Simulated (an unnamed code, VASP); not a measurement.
## One calculation of MgS, two programs

```
Mg S
1.0
     3.63027    0.00000    0.00000
    -1.81514    3.14391    0.00000
     0.00000    0.00000    6.12924
Mg S
2 2
Direct
  0.00000 0.00000 0.50000
  0.00000 0.00000 0.00000
  0.33333 0.66667 0.25000
  0.66667 0.33333 0.75000
```

Alike in both runs: task relaxation of cell and atoms; functional PBEsol; k mesh 6 × 6 × 4; occupations gaussian, width 0.02 eV; no spin polarisation.

|  | VASP | unnamed code |
| --- | --- | --- |
| version | VASP 6.6.1 | unnamed code |
| potentials or method | VASP PAW PBE potentials, release 64 (Mg, S), cutoff 600 eV | scalar-relativistic, plane waves, PAW |
| valence electrons in the cell | 16 | 32 |

The unnamed code gave:

```
gap on the k mesh at the Fermi level, each at its own relaxed structure (eV) : 3.34
relaxed volume (Å³/atom)                                                     : 17.49
relaxed cell length with the largest relative difference (Å)                 : 6.129
```

**Question.** What did VASP give for the same quantities?

**Answer.** gap on the k mesh at the Fermi level, each at its own relaxed structure (eV): 3.35; relaxed volume (Å³/atom): 17.44; relaxed cell length with the largest relative difference (Å): 6.123.

VASP's potentials were made for PBE, not for PBEsol. VASP's potentials hold 16 valence electrons a cell and the unnamed code's 32, so a difference there can come from the potentials and not from the codes.

Run times:

- unnamed code: 6.9 s of wall time on 1 thread of an Arm Neoverse N1, started by `dft run input.yaml --threads 1 --pin off --max-ram 2560MiB --backend cpu --events-out ev --progress --plain --runs-dir out`.

Each run was timed once on a host shared with other jobs, which can slow it. The unnamed code's time covers its whole relaxation, of 2 steps. The unnamed code was a development build. These times show the scale of the cost.
